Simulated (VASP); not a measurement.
A run of VASP 6.6.1:

INCAR

```
SYSTEM = MnAs
ALGO = Normal
EDIFF = 1E-7
ENCUT = 520
GGA = PE
ISIF = 2
ISMEAR = -1
ISPIN = 2
LASPH = .TRUE.
LCHARG = .FALSE.
LMAXMIX = 4
LORBIT = 11
LREAL = .FALSE.
LWAVE = .FALSE.
MAGMOM = 4.5 -4.5 0 0
NBANDS = 30
NELM = 150
PREC = Accurate
SIGMA = 0.05
```

The input KPOINTS:

```
k-points
0
G
  10 10 6
  0 0 0
```

POSCAR

```
MnAs
1.0
    3.7100000000      0.0000000000      0.0000000000
   -1.8550000000      3.2129542500      0.0000000000
    0.0000000000      0.0000000000      5.6910000000
Mn As
2 2
Direct
    0.0000000000      0.0000000000      0.0000000000
    0.0000000000      0.0000000000      0.5000000000
    0.3333333300      0.6666666700      0.2500000000
    0.6666666700      0.3333333300      0.7500000000
```

Potentials or basis: VASP PAW PBE potentials, release 64 (Mn_pv, As).

Launch:

```console
$ cat potpaw_PBE.64/Mn_pv/POTCAR potpaw_PBE.64/As/POTCAR > POTCAR
$ mpirun -np 1 vasp_std > vasp.out
```

Hardware: 1 thread of AMD EPYC 9R45 96-Core Processor (Zen 5), on a shared host.

Task: Estimate the wall time of this run.

Result: Wall time 2.1 min on 1 thread of AMD EPYC 9R45 96-Core Processor (Zen 5), with other jobs on the host, peak memory 0.28 GiB. Counts: scf iterations 16, k points 56.
